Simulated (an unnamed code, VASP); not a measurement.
## KCd2P2: VASP beside the unnamed code

File INCAR:

```
PREC = Accurate ; ENCUT = 500
EDIFF = 1E-7 ; ISMEAR = 0
SIGMA = 0.1 ; LREAL = False
LASPH = True ; NELM = 120
ALGO = Normal ; ISIF = 3
LWAVE = False ; LCHARG = False
GGA = PE ; IBRION = 2
NSW = 100 ; EDIFFG = -0.01
GGA_COMPAT = False ; NELMIN = 4
```

Contents of KPOINTS:

```
regular mesh
0
Gamma
  12 12 6
```

Contents of POSCAR:

```
KCd2P2
1.0
    4.3477178704      0.0000000000      0.0000000000
   -2.1738589352      3.7652341243      0.0000000000
    0.0000000000      0.0000000000      8.0341183422
K Cd P
1 2 2
Direct
    0.0000000000      0.0000000000      0.0000000000
    0.3333333333      0.6666666667      0.6279753434
    0.6666666667      0.3333333333      0.3720246566
    0.3333333333      0.6666666667      0.2809168628
    0.6666666667      0.3333333333      0.7190831372
```

Input for the unnamed code:

```yaml
crystal:
  lattice:
    - [4.3477178704, 0.0, 0.0]
    - [-2.1738589352, 3.7652341243, 0.0]
    - [0.0, 0.0, 8.0341183422]
  atoms:
    - { symbol: K, position: [0.0, 0.0, 0.0] }
    - { symbol: Cd, position: [0.3333333333, 0.6666666667, 0.6279753434] }
    - { symbol: Cd, position: [0.6666666667, 0.3333333333, 0.3720246566] }
    - { symbol: P, position: [0.3333333333, 0.6666666667, 0.2809168628] }
    - { symbol: P, position: [0.6666666667, 0.3333333333, 0.7190831372] }
basis:
  ecutwfc: 420
kpoints:
  mp_grid: { grid: [12, 12, 6] }
hamiltonian:
  xc: pbe
scf:
  occupations: { method: gaussian, width: 0.1 }
output:
  forces: true
  stress: true
  eigenvalues: true
  write_density: true
  write_potential: true
  elf: true
  volumetric_format: npy
relax:
  adjacent_minimum: "off"
  f_tol: 0.01
  max_steps: 80
  cell: { stress_tol: 0.05 }
```

Change from the starting cell: species swapped into the EuAl2Ge2 type (P-3m1, No. 164).

Alike in both runs: task relaxation of cell and atoms; functional PBE; k mesh 12 × 12 × 6; occupations gaussian, width 0.1 eV; no spin polarisation.

|  | VASP | unnamed code |
| --- | --- | --- |
| version | VASP 6.6.1 | unnamed code |
| potentials or method | VASP PAW PBE potentials, release 64 (K_sv, Cd, P) | scalar-relativistic, plane waves, PAW |
| plane-wave cutoff (eV) | 500 | 420 |
| valence electrons in the cell | 43 | 59 |

|  | VASP | unnamed code | unnamed code less VASP |
| --- | --- | --- | --- |
| gap on the k mesh at the Fermi level, each at its own relaxed structure (eV) | none | none | - |
| relaxed volume (Å³/atom) | 26.40 | 26.35 | -0.054 |
| relaxed length of the cell vector where the two differ most in proportion (Å) | 4.362 | 4.359 | -0.0036 |

A gap of «none» marks a metal or a gap that the smearing closes. VASP's potentials hold 43 valence electrons a cell and the unnamed code's 59, so a difference there can come from the potentials and not from the codes.

Time and hardware:

- unnamed code: 55 s of wall time on 1 thread of an Intel Xeon 6975P-C (Granite Rapids), started by `dft run input.yaml --threads 1 --pin off --max-ram 2560MiB --backend cpu --events-out ev --progress --plain --runs-dir out`.

Each run was timed once on a host shared with other jobs, which can slow it. The unnamed code's time covers its whole relaxation, of 4 steps. The unnamed code was a development build. These times show the scale of the cost.
